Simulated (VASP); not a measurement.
# HgOs (P-6m2) in VASP: a series of runs

The runs below take HgOs through single point, relaxation of cell and atoms, with PBE.

Everything below comes from runs of VASP 6.6.1. Logs are shortened: lines on timing, memory, paths and dates and some standing lists are left out, and cuts for length are marked.

## 1. The cell of the first run

It takes space group P-6m2 (No. 187, hexagonal). The conventional cell has a = 2.880 Å, b = 2.880 Å, c = 4.782 Å, α = 90.00°, β = 90.00°, γ = 120.00°. Within 3.8 Å of Hg (site symmetry -6m2) lie 6 Hg at 2.88 Å and 6 Os at 2.91 Å. Os (site symmetry -6m2) has 6 Os at 2.88 Å and 6 Hg at 2.91 Å within 3.8 Å.

## 2. Single point, PBE

File INCAR:

```
  ALGO = Fast
  EDIFF = 1E-6
  ENCUT = 520
  GGA = PE
  ISIF = 2
  ISMEAR = 0
  LASPH = True
  LCHARG = False
  LREAL = False
  LWAVE = False
  NBANDS = 17
  NELM = 60
  PREC = Accurate
  SIGMA = 0.1
```

File KPOINTS:

```
k-points
0
Gamma
  24 24 12
```

File POSCAR:

```
HgOs
1.0
    2.8796962296      0.0000000000      0.0000000000
   -1.4398481148      2.4938900900      0.0000000000
    0.0000000000      0.0000000000      4.7820236845
Hg Os
1 1
Direct
    0.6666666667      0.3333333333      0.0000000000
    0.0000000000      0.0000000000      0.5000000000
```

Potentials or basis: VASP PAW PBE potentials, release 64 (Hg, Os).

Command:

```sh
cat potpaw_PBE.64/Hg/POTCAR potpaw_PBE.64/Os/POTCAR > POTCAR
mpirun -np 1 vasp_std > vasp.out
```

OUTCAR:

```text
EDIFF = 1E-6
   ENCUT = 520
   GGA = PE
   ISIF = 2
   ISMEAR = 0
   LASPH = True
   LREAL = False
   NELM = 60
   PREC = Accurate

 ion  position               nearest neighbor table
   1  0.667  0.333  0.000-   2 2.91   2 2.91   2 2.91   2 2.91   2 2.91   2 2.91
   2  0.000  0.000  0.500-   1 2.91   1 2.91   1 2.91   1 2.91   1 2.91   1 2.91

  LATTYP: Found a hexagonal cell.
 ALAT       =     2.8796962296
 C/A-ratio  =     1.6606000436

  Lattice vectors:

 A1 = (   2.8796962296,   0.0000000000,   0.0000000000)
 A2 = (  -1.4398481148,   2.4938900900,   0.0000000000)
 A3 = (   0.0000000000,   0.0000000000,   4.7820236845)

Analysis of symmetry for initial positions (statically):
=====================================================================
 Subroutine PRICEL returns:
 Original cell was already a primitive cell.

 Routine SETGRP: Setting up the symmetry group for a
 hexagonal supercell.

 Subroutine GETGRP returns: Found 12 space group operations
 (whereof 12 operations were pure point group operations)
 out of a pool of 24 trial point group operations.

The static configuration has the point symmetry D_3h.

Analysis of symmetry for dynamics (positions and initial velocities):
=====================================================================
 Subroutine PRICEL returns:
 Original cell was already a primitive cell.

 Routine SETGRP: Setting up the symmetry group for a
 hexagonal supercell.

 Subroutine GETGRP returns: Found 12 space group operations
 (whereof 12 operations were pure point group operations)
 out of a pool of 24 trial point group operations.

The dynamic configuration has the point symmetry D_3h.

 Subroutine INISYM returns: Found 12 space group operations
 (whereof 12 operations are pure point group operations),
 and found     1 'primitive' translations

----------------------------------------------------------------------------------------

                                     Primitive cell

  volume of cell :      34.3428

  direct lattice vectors                    reciprocal lattice vectors
     2.879696230  0.000000000  0.000000000     0.347258850  0.200489990  0.000000000
    -1.439848115  2.493890090  0.000000000     0.000000000  0.400979981  0.000000000
     0.000000000  0.000000000  4.782023685     0.000000000  0.000000000  0.209116488

  length of vectors
     2.879696230  2.879696230  4.782023685     0.400979981  0.400979981  0.209116488

  position of ions in fractional coordinates (direct lattice)
     0.666666667  0.333333333  0.000000000
     0.000000000  0.000000000  0.500000000

  ion indices of the primitive-cell ions
   primitive index   ion index
                 1           1
                 2           2

----------------------------------------------------------------------------------------

 KPOINTS: k-points

Automatic generation of k-mesh.
 Grid dimensions read from file:
 generate k-points for:   24   24   12

 Generating k-lattice:

  Cartesian coordinates                     Fractional coordinates (reciprocal lattice)
     0.014469119  0.008353750  0.000000000     0.041666667 -0.000000000  0.000000000
     0.000000000  0.016707499  0.000000000     0.000000000  0.041666667  0.000000000
     0.000000000  0.000000000  0.017426374     0.000000000  0.000000000  0.083333333

  Length of vectors
     0.016707499  0.016707499  0.017426374

  Shift w.r.t. Gamma in fractional coordinates (k-lattice)
     0.000000000  0.000000000  0.000000000

 Subroutine IBZKPT returns following result:
 ===========================================

 Found    427 irreducible k-points:

 Following reciprocal coordinates:
            Coordinates               Weight
  0.000000  0.000000  0.000000      1.000000
  0.041667  0.000000  0.000000      6.000000
  0.083333  0.000000  0.000000      6.000000
  0.125000  0.000000  0.000000      6.000000
  0.166667  0.000000  0.000000      6.000000
  0.208333  0.000000  0.000000      6.000000
[... 16 lines left out ...]
  0.416667  0.041667  0.000000     12.000000
  0.458333  0.041667  0.000000     12.000000
 [... further k-points ...]
   k-points           NKPTS =    427   k-points in BZ     NKDIM =    427   number of bands    NBANDS=     17
   number of dos      NEDOS =    301   number of ions     NIONS =      2
   total plane-waves  NPLWV =  20736
   dimension x,y,z NGX =    24 NGY =   24 NGZ =   36
   dimension x,y,z NGXF=    48 NGYF=   48 NGZF=   72
   ions per type =               1   1
   NGX,Y,Z   is equivalent  to a cutoff of  13.86, 13.86, 12.52 a.u.
   NGXF,Y,Z  is equivalent  to a cutoff of  27.71, 27.71, 25.03 a.u.
 SYSTEM =  unknown system
   PREC   = accura    normal or accurate (medium, high low for compatibility)
   ISTART =      0    job   : 0-new  1-cont  2-samecut
   ICHARG =      2    charge: 1-file 2-atom 10-const
   ISPIN  =      1    spin polarized calculation?
   LNONCOLLINEAR =      F non collinear calculations
   LSORBIT =      F    spin-orbit coupling
   LASPH  =      T    aspherical Exc in radial PAW
   ENCUT  =  520.0 eV  38.22 Ry    6.18 a.u.   5.35  5.35  8.89*2*pi/ulx,y,z
   NELM   =     60;   NELMIN=  2; NELMDL= -5     # of ELM steps
   EDIFF  = 0.1E-05   stopping-criterion for ELM
   LREAL  =      F    real-space projection
   EDIFFG = 0.1E-04   stopping-criterion for IOM
   NSW    =      0    number of steps for IOM
   IBRION =     -1    ionic relax: 0-MD 1-quasi-New 2-CG
   NFREE  =      0    steps in history (QN), initial steepest desc. (CG)
   ISIF   =      2    stress and relaxation
   ISYM   =      2    0-nonsym 1-usesym 2-fastsym
   POTIM  = 0.5000    time-step for ionic-motion
   TEBEG  =    0.0;   TEEND  =   0.0 temperature during run
   PSTRESS=    0.0 pullay stress
   NELECT =      20.0000    total number of electrons
   NUPDOWN=      -1.0000    fix difference up-down
   EMIN   =  10.00;   EMAX   =-10.00  energy-range for DOS
   EFERMI =   0.00;   METHOD = LEGACY
   ISMEAR =     0;   SIGMA  =   0.10  broadening in eV -4-tet -1-fermi 0-gaus
   EFERMI_NEDOS =   21; number of points for ismear=-14 and -15
   IALGO  =     68    algorithm
   IMIX   =      4    mixing-type and parameters
     AMIX     =   0.40;   BMIX     =  1.00
     AMIX_MAG =   1.60;   BMIX_MAG =  1.00
  volume/ion in A,a.u.               =      17.17       115.88
  Fermi-wavevector in a.u.,A,eV,Ry     =   1.367119  2.583480 25.429477  1.869014
  Thomas-Fermi vector in A             =   2.493199
   LORBIT       =      0    0 simple, 1 ext, 2 COOP (PROOUT), +10 PAW based schemes
   GGA     = PE    functional components
   LHFCALC =     F    Hartree Fock is set to
   AEXX    =    0.0000 exact exchange contribution
   IVDW    =     0    specifies the selected vdW correction
   LEPSILON=     F    determine dielectric tensor
   LRPA    =     F    only Hartree local field effects (RPA)
 non-spin polarized calculation
 RMM-DIIS sequential band-by-band and
 Gauss-broadening in eV      SIGMA  =   0.10
  energy-cutoff  :      520.00
  volume of cell :       34.34
 maximum number of plane-waves:       953
 NGX is ok and might be reduce to    24

 number of electron      20.0000002 magnetization

 Free energy of the ion-electron system (eV)
  ---------------------------------------------------
  ext. energy  EPLUGINS =         0.00000000
  ---------------------------------------------------
  free energy    TOTEN  =        -9.43067890 eV

  energy without entropy =       -9.41995276  energy(sigma->0) =       -9.42531583

 E-fermi :   6.0079     XC(G=0): -12.7916

 val. band max:        6.0065106917   @ k =   0.2083   0.1250   0.0833
 cond. band min:       6.0091049141   @ k =   0.1667   0.1667   0.0000
 fundamental gap:      0.0025942224
 Fermi energy:         6.0079344256

 k-point     1 :       0.0000    0.0000    0.0000
  band No.  band energies     occupation
      1      -4.8082      2.00000
      2      -2.9318      2.00000
      3      -1.8622      2.00000
      4      -1.8622      2.00000
      5      -0.6478      2.00000
      6      -0.6478      2.00000
[... 9 lines left out ...]
     16      22.6335      0.00000
     17      23.7978      0.00000

 k-point     2 :       0.0417    0.0000    0.0000
  band No.  band energies     occupation
      1      -4.7516      2.00000
      2      -2.9030      2.00000
      3      -1.8804      2.00000
      4      -1.8321      2.00000
      5      -0.6909      2.00000
      6      -0.6564      2.00000
[... 9 lines left out ...]
     16      22.5017      0.00000
     17      23.4774      0.00000

 k-point     3 :       0.0833    0.0000    0.0000
  band No.  band energies     occupation
      1      -4.5843      2.00000
      2      -2.8204      2.00000
      3      -1.9299      2.00000
      4      -1.7433      2.00000
      5      -0.8137      2.00000
      6      -0.6815      2.00000
[... 9 lines left out ...]
     16      21.9849      0.00000
     17      22.6761      0.00000

 k-point     4 :       0.1250    0.0000    0.0000
  band No.  band energies     occupation
      1      -4.3157      2.00000
      2      -2.6965      2.00000
      3      -1.9928      2.00000
      4      -1.5995      2.00000
      5      -0.9988      2.00000
      6      -0.7212      2.00000
[... 9 lines left out ...]
     16      21.7333      0.00000
     17      22.3058      0.00000
[... 343 lines left out ...]
      1      -3.3458      2.00000
      2      -2.3539      2.00000
      3      -1.6507      2.00000
      4      -1.1037      2.00000
      5      -0.2165      2.00000
      6       0.6472      2.00000
[... 9 lines left out ...]
     16      17.2529      0.00000
     17      18.6938      0.00000

 k-point    23 :       0.4167    0.0417    0.0000
  band No.  band energies     occupation
      1      -3.4029      2.00000
      2      -2.4489      2.00000
      3      -1.5714      2.00000
      4      -1.1348      2.00000
      5       0.0026      2.00000
      6       1.1468      2.00000
[... 9 lines left out ...]
     16      16.0974      0.00000
     17      18.2357      0.00000

 k-point    24 :       0.4583    0.0417    0.0000
  band No.  band energies     occupation
      1      -3.4336      2.00000
      2      -2.4972      2.00000
      3      -1.5323      2.00000
      4      -1.1508      2.00000
      5       0.1074      2.00000
      6       1.3696      2.00000
[... 9 lines left out ...]
     16      15.6217      0.00000
     17      17.9619      0.00000

 [... further k-points ...]

------------------------ aborting loop because EDIFF is reached ----------------------------------------

  FORCE on cell =-STRESS in cart. coord.  units (eV):
  Direction    XX          YY          ZZ          XY          YZ          ZX
  --------------------------------------------------------------------------------------
  -------------------------------------------------------------------------------------
  Total        0.2059289      0.2059289      0.2390552      0.0000000      0.0000000      0.0000000
  in kB        9.6070964      9.6070964     11.1525206      0.0000000      0.0000000      0.0000000
  external PRESSURE =      10.1222378 kB  Pullay stress =       0.0000000 kB

 VOLUME and BASIS-vectors are now :
 -----------------------------------------------------------------------------
  energy-cutoff  :      520.00
  volume of cell :       34.34
      direct lattice vectors                 reciprocal lattice vectors
     2.879696230  0.000000000  0.000000000     0.347258850  0.200489990  0.000000000
    -1.439848115  2.493890090  0.000000000     0.000000000  0.400979981  0.000000000
     0.000000000  0.000000000  4.782023685     0.000000000  0.000000000  0.209116488

 POSITION                                       TOTAL-FORCE (eV/Angst)
 -----------------------------------------------------------------------------------
      1.43985      0.83130      0.00000        -0.000000      0.000000      0.000000
      0.00000      0.00000      2.39101         0.000000      0.000000      0.000000
 -----------------------------------------------------------------------------------
    total drift:                               -0.000000      0.000000      0.000000

  FREE ENERGIE OF THE ION-ELECTRON SYSTEM (eV)
  ---------------------------------------------------
  free  energy   TOTEN  =        -9.4306788964 eV

  energy  without entropy=       -9.4199527554  energy(sigma->0) =       -9.42531583
```

Wall time 2.7 min (1 thread of Intel Xeon 6975P-C (Granite Rapids), shared host); peak memory 0.38 GiB.

What came out:

- Free energy: -9.4307 eV
- Pressure: 1.0 GPa
- Band gap on the k mesh: zero (bands 10 and 11 overlap by 0.59 eV)

Caveat: spin-orbit coupling is left out, which moves the levels of the heavy elements.

## 3. Relaxation of cell and atoms, PBE

File INCAR:

```
SYSTEM = HgOs
  PREC = Accurate
  ENCUT = 600
  EDIFF = 1E-7
  ISMEAR = 0
  SIGMA = 0.1
  LREAL = .FALSE.
  LASPH = .TRUE.
  NELM = 100
  ALGO = Fast
  ISIF = 3
  LWAVE = .FALSE.
  LCHARG = .FALSE.
  GGA = PE
  IBRION = 2
  NSW = 100
  EDIFFG = -0.01
```

File KPOINTS:

```
Automatic mesh
0
G
  24 24 12
  0 0 0
```

File POSCAR:

```
HgOs
1.0
    2.8739903301      0.0000000000      0.0000000000
   -1.4369951651      2.4889486361      0.0000000000
    0.0000000000      0.0000000000      4.8051099353
Hg Os
1 1
Direct
    0.6666666667      0.3333333333      0.0000000000
    0.0000000000      0.0000000000      0.5000000000
```

Potentials or basis: VASP PAW PBE potentials, release 64 (Hg, Os).

Command:

```sh
cat potpaw_PBE.64/Hg/POTCAR potpaw_PBE.64/Os/POTCAR > POTCAR
mpirun -np 1 vasp_std > vasp.out
```

It took 9 min on 1 thread of Intel Xeon 6975P-C (Granite Rapids), shared host; peak memory 0.42 GiB.

The run converged. Its results:

```yaml
Free_energy: -9.4322 eV
Relaxed_volume: 17.27 Å³/atom
Relaxed_cell: a = 2.883 Å, b = 2.883 Å, c = 4.796 Å, α = 90.00°, β = 90.00°, γ = 120.00°
Space_group_after_relaxing_to_0.1_Å: P-6m2 (No. 187)
Energy_gained_by_relaxing: 0.4 meV/atom
Ionic_steps: 5
Pressure_after_relaxing: 0.0 GPa
Band_gap_on_the_k_mesh: zero (bands 10 and 11 overlap by 0.58 eV)
```

The path:
```tsv
step	energy change (eV)	largest force (eV/Å)	pressure (GPa)	volume (Å³)
1	0.0000	0.0000	0.99	34.37
2	0.0016	0.0000	-2.04	34.90
3	-0.0007	0.0000	-0.11	34.56
4	-0.0008	0.0000	-0.01	34.54
5	-0.0008	0.0000	0.01	34.53
```

Final structure:
```
Hg Os
1.0
     2.88339    0.00000    0.00000
    -1.44170    2.49709    0.00000
     0.00000    0.00000    4.79594
Hg Os
1 1
Direct
  0.66667 0.33333 0.00000
  0.00000 0.00000 0.50000
```

Levels at points of the mesh, in eV from the Fermi level:
```csv
k point,band 8,band 9,band 10,band 11,band 12,band 13
"(0.00, 0.00, 0.00)",-1.69,-1.69,-1.64,0.50,0.50,3.37
"(0.50, 0.00, 0.00)",-3.05,-1.23,0.11,2.15,3.20,5.56
"(0.00, 0.00, 0.50)",-3.14,-1.55,-1.55,0.47,0.47,9.88
"(0.50, 0.00, 0.50)",-1.20,-0.79,-0.55,1.14,2.15,2.90
```

Caveat: spin-orbit coupling is left out, which moves the levels of the heavy elements.
